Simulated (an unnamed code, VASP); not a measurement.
Two plane-wave programs on Ti

```
Ti
1.0
     2.92520    0.00000    0.00000
    -1.46260    2.53330    0.00000
     0.00000    0.00000    9.41598
Ti
4
Direct
  0.00000 0.00000 0.00000
  0.00000 0.00000 0.50000
  0.33333 0.66667 0.75000
  0.66667 0.33333 0.25000
```

Alike in both runs: functional PBE; k mesh 6 × 6 × 2; occupations gaussian, width 0.1 eV; no spin polarisation.

The unnamed code relaxed the structure, and its values are those at the end. VASP's run is a single point on that final structure, the one shown.

|  | VASP | unnamed code |
| --- | --- | --- |
| version | VASP 6.6.1 | unnamed code |
| potentials or method | VASP PAW PBE potentials, release 64 (Ti_sv) | scalar-relativistic, plane waves, PAW |
| plane-wave cutoff (eV) | 500 | 420 |
| valence electrons in the cell | 48 | 48 |

The unnamed code gave:

* gap on the k mesh at the Fermi level (eV): none
* pressure (GPa): 0.0

Task: Which values does VASP return?

Result: gap on the k mesh at the Fermi level (eV): none; pressure (GPa): -0.3.

A gap of «none» marks a metal or a gap that the smearing closes.

The k mesh is coarse, so the values compare programs but aren't converged.
